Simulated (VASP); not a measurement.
# NiO2 (P-3m1) in VASP: further runs

The runs below take NiO2 through single point, with LDA.

Program: VASP 6.6.1. These are calculated values, not measurements. Logs are shortened: lines on timing, memory, paths and dates and some standing lists are left out, and cuts for length are marked.

## (1) The cell of the first run

Symmetry: P-3m1, No. 164, trigonal system. The conventional cell has a = 2.653 Å, b = 2.653 Å, c = 4.563 Å, α = 90.00°, β = 90.00°, γ = 120.00°. Within 2.4 Å of Ni (site symmetry -3m) lie 6 O at 1.77 Å. O (site symmetry 3m) has 3 Ni at 1.77 Å and 3 O at 2.35 Å within 2.4 Å.

## (2) Single point, LDA

Input file INCAR:

```
ALGO = Normal ; EDIFF = 1E-6
ENCUT = 700 ; GGA = CA
GGA_COMPAT = F ; ISIF = 2
ISMEAR = 0 ; LASPH = T
LCHARG = F ; LREAL = F
LWAVE = F ; NBANDS = 22
NELM = 120 ; PREC = Accurate
SIGMA = 0.05
```

Input file KPOINTS:

```
k-points
0
Gamma
  12 12 6
```

Input file POSCAR:

```
NiO2
1.0
    2.6525108924      0.0000000000      0.0000000000
   -1.3262554462      2.2971418167      0.0000000000
    0.0000000000      0.0000000000      4.5631144882
Ni O
1 2
Direct
    0.0000000000      0.0000000000      0.5000000000
    0.6666666667      0.3333333333      0.6948483030
    0.3333333333      0.6666666667      0.3051516970
```

Potentials or basis: VASP PAW LDA potentials, release 64 (Ni_sv_GW, O).

Command:

```
$ cat potpaw_LDA.64/Ni_sv_GW/POTCAR potpaw_LDA.64/O/POTCAR > POTCAR
$ mpirun -np 1 vasp_std > vasp.out
```

OUTCAR:

```text
EDIFF = 1E-6
   ENCUT = 700
   GGA = CA
   ISIF = 2
   ISMEAR = 0
   LASPH = T
   LREAL = F
   NELM = 120
   PREC = Accurate

 ion  position               nearest neighbor table
   1  0.000  0.000  0.500-   2 1.77   3 1.77   2 1.77   3 1.77   2 1.77   3 1.77
   2  0.667  0.333  0.695-   1 1.77   1 1.77   1 1.77
   3  0.333  0.667  0.305-   1 1.77   1 1.77   1 1.77

  LATTYP: Found a hexagonal cell.
 ALAT       =     2.6525108924
 C/A-ratio  =     1.7203000000

  Lattice vectors:

 A1 = (   2.6525108924,   0.0000000000,   0.0000000000)
 A2 = (  -1.3262554462,   2.2971418167,   0.0000000000)
 A3 = (   0.0000000000,   0.0000000000,   4.5631144882)

Analysis of symmetry for initial positions (statically):
=====================================================================
 Subroutine PRICEL returns:
 Original cell was already a primitive cell.

 Routine SETGRP: Setting up the symmetry group for a
 hexagonal supercell.

 Subroutine GETGRP returns: Found 12 space group operations
 (whereof 12 operations were pure point group operations)
 out of a pool of 24 trial point group operations.

The static configuration has the point symmetry D_3d.

Analysis of symmetry for dynamics (positions and initial velocities):
=====================================================================
 Subroutine PRICEL returns:
 Original cell was already a primitive cell.

 Routine SETGRP: Setting up the symmetry group for a
 hexagonal supercell.

 Subroutine GETGRP returns: Found 12 space group operations
 (whereof 12 operations were pure point group operations)
 out of a pool of 24 trial point group operations.

The dynamic configuration has the point symmetry D_3d.

 Subroutine INISYM returns: Found 12 space group operations
 (whereof 12 operations are pure point group operations),
 and found     1 'primitive' translations

----------------------------------------------------------------------------------------

                                     Primitive cell

  volume of cell :      27.8039

  direct lattice vectors                    reciprocal lattice vectors
     2.652510892  0.000000000  0.000000000     0.377001279  0.217661790  0.000000000
    -1.326255446  2.297141817  0.000000000     0.000000000  0.435323580  0.000000000
     0.000000000  0.000000000  4.563114488     0.000000000  0.000000000  0.219148567

  length of vectors
     2.652510892  2.652510892  4.563114488     0.435323580  0.435323580  0.219148567

  position of ions in fractional coordinates (direct lattice)
     0.000000000  0.000000000  0.500000000
     0.666666667  0.333333333  0.694848303
     0.333333333  0.666666667  0.305151697

  ion indices of the primitive-cell ions
   primitive index   ion index
                 1           1
                 2           2
                 3           3

----------------------------------------------------------------------------------------

 KPOINTS: k-points

Automatic generation of k-mesh.
 Grid dimensions read from file:
 generate k-points for:   12   12    6

 Generating k-lattice:

  Cartesian coordinates                     Fractional coordinates (reciprocal lattice)
     0.031416773  0.018138483  0.000000000     0.083333333  0.000000000  0.000000000
     0.000000000  0.036276965  0.000000000     0.000000000  0.083333333  0.000000000
     0.000000000  0.000000000  0.036524761     0.000000000  0.000000000  0.166666667

  Length of vectors
     0.036276965  0.036276965  0.036524761

  Shift w.r.t. Gamma in fractional coordinates (k-lattice)
     0.000000000  0.000000000  0.000000000

 Subroutine IBZKPT returns following result:
 ===========================================

 Found    100 irreducible k-points:

 Following reciprocal coordinates:
            Coordinates               Weight
  0.000000  0.000000  0.000000      1.000000
  0.083333 -0.000000  0.000000      6.000000
  0.166667 -0.000000  0.000000      6.000000
  0.250000 -0.000000  0.000000      6.000000
  0.333333  0.000000  0.000000      6.000000
  0.416667 -0.000000  0.000000      6.000000
[... 16 lines left out ...]
  0.166667 -0.000000  0.166667      6.000000
  0.000000  0.166667  0.166667      6.000000
 [... further k-points ...]
   k-points           NKPTS =    100   k-points in BZ     NKDIM =    100   number of bands    NBANDS=     22
   number of dos      NEDOS =    301   number of ions     NIONS =      3
   total plane-waves  NPLWV =  23040
   dimension x,y,z NGX =    24 NGY =   24 NGZ =   40
   dimension x,y,z NGXF=    48 NGYF=   48 NGZF=   80
   ions per type =               1   2
   NGX,Y,Z   is equivalent  to a cutoff of  15.04, 15.04, 14.57 a.u.
   NGXF,Y,Z  is equivalent  to a cutoff of  30.08, 30.08, 29.15 a.u.
 SYSTEM =  unknown system
   PREC   = accura    normal or accurate (medium, high low for compatibility)
   ISTART =      0    job   : 0-new  1-cont  2-samecut
   ICHARG =      2    charge: 1-file 2-atom 10-const
   ISPIN  =      1    spin polarized calculation?
   LNONCOLLINEAR =      F non collinear calculations
   LSORBIT =      F    spin-orbit coupling
   LASPH  =      T    aspherical Exc in radial PAW
   ENCUT  =  700.0 eV  51.45 Ry    7.17 a.u.   5.72  5.72  9.84*2*pi/ulx,y,z
   NELM   =    120;   NELMIN=  2; NELMDL= -5     # of ELM steps
   EDIFF  = 0.1E-05   stopping-criterion for ELM
   LREAL  =      F    real-space projection
[... 7 lines left out ...]
   TEBEG  =    0.0;   TEEND  =   0.0 temperature during run
   PSTRESS=    0.0 pullay stress
   NELECT =      30.0000    total number of electrons
   NUPDOWN=      -1.0000    fix difference up-down
   EMIN   =  10.00;   EMAX   =-10.00  energy-range for DOS
   EFERMI =   0.00;   METHOD = LEGACY
   ISMEAR =     0;   SIGMA  =   0.05  broadening in eV -4-tet -1-fermi 0-gaus
   EFERMI_NEDOS =   21; number of points for ismear=-14 and -15
   IALGO  =     38    algorithm
   IMIX   =      4    mixing-type and parameters
     AMIX     =   0.40;   BMIX     =  1.00
     AMIX_MAG =   1.60;   BMIX_MAG =  1.00
  volume/ion in A,a.u.               =       9.27        62.54
  Fermi-wavevector in a.u.,A,eV,Ry     =   1.679113  3.173063 38.360522  2.819419
  Thomas-Fermi vector in A             =   2.763082
   LORBIT       =      0    0 simple, 1 ext, 2 COOP (PROOUT), +10 PAW based schemes
   GGA     = CA    functional components
   LHFCALC =     F    Hartree Fock is set to
   AEXX    =    0.0000 exact exchange contribution
   IVDW    =     0    specifies the selected vdW correction
   LEPSILON=     F    determine dielectric tensor
   LRPA    =     F    only Hartree local field effects (RPA)
 non-spin polarized calculation
 Gauss-broadening in eV      SIGMA  =   0.05
  energy-cutoff  :      700.00
  volume of cell :       27.80
 maximum number of plane-waves:      1186
 NGX is ok and might be reduce to    24

 number of electron      30.0000015 magnetization

 Free energy of the ion-electron system (eV)
  ---------------------------------------------------
  ext. energy  EPLUGINS =         0.00000000
  ---------------------------------------------------
  free energy    TOTEN  =       -20.73395177 eV

  energy without entropy =      -20.73395177  energy(sigma->0) =      -20.73395177

 E-fermi :   3.5945     XC(G=0): -12.2039

 val. band max:        3.3669307048   @ k =   0.0833  -0.0000   0.5000
 cond. band min:       4.4793854198   @ k =   0.2500  -0.0000   0.3333
 fundamental gap:      1.1124547150
 Fermi energy:         3.5944756427

 k-point     1 :       0.0000    0.0000    0.0000
  band No.  band energies     occupation
      1    -100.3591      2.00000
      2     -61.4180      2.00000
      3     -61.4180      2.00000
      4     -61.1217      2.00000
      5     -17.7050      2.00000
      6     -14.2935      2.00000
[... 14 lines left out ...]
     21      24.4298      0.00000
     22      24.4298      0.00000

 k-point     2 :       0.0833   -0.0000    0.0000
  band No.  band energies     occupation
      1    -100.3583      2.00000
      2     -61.4253      2.00000
      3     -61.4197      2.00000
      4     -61.1205      2.00000
      5     -17.5822      2.00000
      6     -14.3124      2.00000
[... 14 lines left out ...]
     21      23.5169      0.00000
     22      24.7222      0.00000

 k-point     3 :       0.1667   -0.0000    0.0000
  band No.  band energies     occupation
      1    -100.3565      2.00000
      2     -61.4452      2.00000
      3     -61.4245      2.00000
      4     -61.1177      2.00000
      5     -17.2304      2.00000
      6     -14.3691      2.00000
[... 14 lines left out ...]
     21      21.8898      0.00000
     22      24.3068      0.00000

 k-point     4 :       0.2500   -0.0000    0.0000
  band No.  band energies     occupation
      1    -100.3536      2.00000
      2     -61.4719      2.00000
      3     -61.4309      2.00000
      4     -61.1137      2.00000
      5     -16.7009      2.00000
      6     -14.4629      2.00000
[... 14 lines left out ...]
     21      20.5174      0.00000
     22      22.9160      0.00000

 k-point     5 :       0.3333    0.0000    0.0000
  band No.  band energies     occupation
      1    -100.3506      2.00000
      2     -61.4987      2.00000
      3     -61.4373      2.00000
      4     -61.1095      2.00000
      5     -16.0835      2.00000
      6     -14.5937      2.00000
[... 14 lines left out ...]
     21      20.0725      0.00000
     22      22.0173      0.00000

 k-point     6 :       0.4167   -0.0000    0.0000
  band No.  band energies     occupation
      1    -100.3483      2.00000
      2     -61.5182      2.00000
      3     -61.4418      2.00000
      4     -61.1065      2.00000
      5     -15.5003      2.00000
      6     -14.7758      2.00000
[... 14 lines left out ...]
     21      20.0855      0.00000
     22      21.6786      0.00000

 k-point     7 :       0.5000   -0.0000    0.0000
  band No.  band energies     occupation
      1    -100.3476      2.00000
      2     -61.5254      2.00000
      3     -61.4435      2.00000
      4     -61.1054      2.00000
      5     -15.0727      2.00000
      6     -15.0442      2.00000
[... 324 lines left out ...]
      6     -14.3420      2.00000
[... 14 lines left out ...]
     21      24.4375      0.00000
     22      24.4375      0.00000

 k-point    21 :       0.0833   -0.0000    0.1667
  band No.  band energies     occupation
      1    -100.3585      2.00000
      2     -61.4254      2.00000
      3     -61.4197      2.00000
      4     -61.1207      2.00000
      5     -17.5612      2.00000
      6     -14.3580      2.00000
[... 14 lines left out ...]
     21      23.5516      0.00000
     22      24.7277      0.00000

 k-point    22 :       0.0000    0.0833    0.1667
  band No.  band energies     occupation
      1    -100.3585      2.00000
      2     -61.4254      2.00000
      3     -61.4197      2.00000
      4     -61.1207      2.00000
      5     -17.5611      2.00000
      6     -14.3585      2.00000
[... 14 lines left out ...]
     21      23.5653      0.00000
     22      24.7234      0.00000

 k-point    23 :       0.1667   -0.0000    0.1667
  band No.  band energies     occupation
      1    -100.3564      2.00000
      2     -61.4451      2.00000
      3     -61.4245      2.00000
      4     -61.1176      2.00000
      5     -17.2108      2.00000
      6     -14.4060      2.00000
[... 14 lines left out ...]
     21      21.9596      0.00000
     22      24.5917      0.00000

 k-point    24 :       0.0000    0.1667    0.1667
  band No.  band energies     occupation
      1    -100.3563      2.00000
      2     -61.4451      2.00000
      3     -61.4245      2.00000
      4     -61.1176      2.00000
      5     -17.2094      2.00000
      6     -14.4096      2.00000
[... 14 lines left out ...]
     21      21.9769      0.00000
     22      24.1690      0.00000

 [... further k-points ...]

------------------------ aborting loop because EDIFF is reached ----------------------------------------

  FORCE on cell =-STRESS in cart. coord.  units (eV):
  Direction    XX          YY          ZZ          XY          YZ          ZX
  --------------------------------------------------------------------------------------
  -------------------------------------------------------------------------------------
  Total        6.6899046      6.6899046      3.5894765      0.0000000      0.0000000      0.0000000
  in kB      385.4997999    385.4998000    206.8403896      0.0000000      0.0000000      0.0000000
  external PRESSURE =     325.9466632 kB  Pullay stress =       0.0000000 kB

 VOLUME and BASIS-vectors are now :
 -----------------------------------------------------------------------------
  energy-cutoff  :      700.00
  volume of cell :       27.80
      direct lattice vectors                 reciprocal lattice vectors
     2.652510892  0.000000000  0.000000000     0.377001279  0.217661790  0.000000000
    -1.326255446  2.297141817  0.000000000     0.000000000  0.435323580  0.000000000
     0.000000000  0.000000000  4.563114488     0.000000000  0.000000000  0.219148567

 POSITION                                       TOTAL-FORCE (eV/Angst)
 -----------------------------------------------------------------------------------
      0.00000      0.00000      2.28156         0.000000     -0.000000      0.000000
      1.32626      0.76571      3.17067        -0.000000      0.000000      2.242531
     -0.00000      1.53143      1.39244        -0.000000     -0.000000     -2.242531
 -----------------------------------------------------------------------------------
    total drift:                                0.000000      0.000000     -0.000000

  FREE ENERGIE OF THE ION-ELECTRON SYSTEM (eV)
  ---------------------------------------------------
  free  energy   TOTEN  =       -20.7339517701 eV

  energy  without entropy=      -20.7339517701  energy(sigma->0) =      -20.73395177
```

Wall time 36 s (1 thread of Intel Xeon 6975P-C (Granite Rapids), shared host); peak memory 0.23 GiB.

Results:

```
Free energy            : -20.7340 eV
Pressure               : 32.6 GPa
Largest force          : 2.243 eV/Å
Band gap on the k mesh : 1.11 eV (least direct gap 1.45 eV)
```

Forces on the atoms (eV/Å):
```
Ni   0.000  0.000  0.000
O    0.000  0.000  2.243
O    0.000  0.000 -2.243
```

Levels at points of the mesh, in eV from the valence-band top:
```csv
k point,band 11,band 12,band 13,band 14,band 15,band 16,band 17,band 18,band 19,band 20
"(0.00, 0.00, 0.00)",-2.78,-1.46,-1.46,-1.38,-0.48,2.63,2.63,8.40,11.70,15.39
"(0.50, 0.00, 0.00)",-3.52,-2.69,-2.23,-2.08,-1.22,1.88,2.53,13.05,13.54,14.76
"(0.00, 0.00, 0.50)",-2.78,-2.73,-1.49,-1.49,-0.04,2.67,2.67,10.23,11.36,13.36
"(0.50, 0.00, 0.50)",-3.46,-2.23,-2.12,-2.09,-1.34,1.91,2.46,11.89,13.61,15.34
```

Caveat: the stress differs along the axes, from 21 to 39 GPa; the run has no spin polarisation; forces of over 1 eV/Å act on the atoms, so gaps and moduli don't describe the material at rest. Spin polarisation is off, so any magnetic state and its effect on volume and gap are missing.

## (3) Single point, LDA

This run uses another cell than the first one, of the same volume but with other edges.

Input file INCAR:

```
PREC = Accurate
ENCUT = 700
EDIFF = 1E-6
ISMEAR = 0
SIGMA = 0.05
LREAL = F
LASPH = T
NELM = 120
ALGO = Normal
ISIF = 2
LWAVE = F
LCHARG = F
GGA = CA
NBANDS = 22
GGA_COMPAT = F
```

Input file KPOINTS:

```
regular mesh
0
Gamma
  12 12 6
```

Input file POSCAR:

```
NiO2
1.0
    2.7627792314      0.0000000000      0.0000000000
   -1.3813896157      2.3926369995      0.0000000000
    0.0000000000      0.0000000000      4.2061363981
Ni O
1 2
Direct
    0.0000000000      0.0000000000      0.5000000000
    0.6666666667      0.3333333333      0.6829609091
    0.3333333333      0.6666666667      0.3170390909
```

Potentials or basis: VASP PAW LDA potentials, release 64 (Ni_sv_GW, O).

Command:

```
$ cat potpaw_LDA.64/Ni_sv_GW/POTCAR potpaw_LDA.64/O/POTCAR > POTCAR
$ mpirun -np 1 vasp_std > vasp.out
```

Wall time 33 s (1 thread of Intel Xeon 6975P-C (Granite Rapids), shared host); peak memory 0.22 GiB.

The run converged. Its results:

```yaml
Free_energy: -20.5643 eV
Pressure: 31.2 GPa
Largest_force: 3.552 eV/Å
Band_gap_on_the_k_mesh: 0.73 eV (least direct gap 1.33 eV)
```

Forces in eV/Å, atoms in the order of the input:
```
Ni   0.000  0.000  0.000
O    0.000  0.000  3.552
O    0.000  0.000 -3.552
```

Stress tensor (GPa, compression positive):
```
32.22  0.00  0.00
 0.00 32.22  0.00
 0.00  0.00 29.14
```

Levels at points of the mesh, in eV from the valence-band top:
```csv
k point,band 12,band 13,band 14,band 15,band 16,band 17,band 18,band 19
"(0.00, 0.00, 0.00)",-1.92,-1.92,-1.50,-0.33,2.42,2.42,7.75,11.18
"(0.50, 0.00, 0.00)",-2.64,-2.51,-2.45,-1.28,1.32,2.43,12.48,12.59
"(0.00, 0.00, 0.50)",-2.91,-1.96,-1.96,0.00,2.47,2.47,9.52,11.25
"(0.50, 0.00, 0.50)",-2.64,-2.43,-1.75,-1.41,1.31,2.33,10.94,13.02
```

Caveat: the cell stands under pressure; the run has no spin polarisation; forces of over 1 eV/Å act on the atoms, so gaps and moduli don't describe the material at rest.

(Continued in part 2 of 2.)
